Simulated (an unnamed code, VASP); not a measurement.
## Two plane-wave programs on Na

Contents of INCAR:

```
PREC = Accurate
ENCUT = 500
EDIFF = 1E-6
ISMEAR = 0
SIGMA = 0.1
LREAL = F
LASPH = T
NELM = 120
ALGO = Normal
ISIF = 2
LWAVE = F
LCHARG = F
GGA = PE
NBANDS = 18
GGA_COMPAT = F
```

The input KPOINTS:

```
regular mesh
0
Gamma
  6 6 2
```

File POSCAR:

```
Na
1.0
    3.1966520447     -1.8565520294      0.0000000000
    3.1966520447      1.8565520294      0.0000000000
   -2.1744518352      0.0000000000      9.3648511597
Na
3
Direct
    0.0000000000      0.0000000000      0.0000000000
    0.2224150000      0.2224150000      0.6666760000
    0.7775850000      0.7775850000      0.3333240000
```

Input for the unnamed code:

```yaml
crystal:
  lattice:
    - [3.1966520447, -1.8565520294, 0.0]
    - [3.1966520447, 1.8565520294, 0.0]
    - [-2.1744518352, 0.0, 9.3648511597]
  atoms:
    - { symbol: Na, position: [0.0, 0.0, 0.0] }
    - { symbol: Na, position: [0.222415, 0.222415, 0.666676] }
    - { symbol: Na, position: [0.777585, 0.777585, 0.333324] }
basis:
  ecutwfc: 420
kpoints:
  mp_grid: { grid: [6, 6, 2] }
hamiltonian:
  xc: pbe
scf:
  occupations: { method: gaussian, width: 0.1 }
output:
  forces: true
  stress: true
  eigenvalues: true
```

Alike in both runs: task single point; functional PBE; k mesh 6 × 6 × 2; occupations gaussian, width 0.1 eV; no spin polarisation.

|  | VASP | unnamed code |
| --- | --- | --- |
| version | VASP 6.6.1 | unnamed code |
| potentials or method | VASP PAW PBE potentials, release 64 (Na_pv) | scalar-relativistic, plane waves, PAW |
| plane-wave cutoff (eV) | 500 | 420 |
| valence electrons in the cell | 21 | 27 |

```tsv
	VASP	unnamed code	unnamed code less VASP
gap on the k mesh at the Fermi level (eV)	none	none	-
pressure (GPa)	0.0	0.0	+0.02
traceless stress, the component that is largest in VASP (GPa)	-0.79	-0.79	+0.001
```

A gap of «none» marks a metal or a gap that the smearing closes. VASP's potentials hold 21 valence electrons a cell and the unnamed code's 27, so a difference there can come from the potentials and not from the codes.
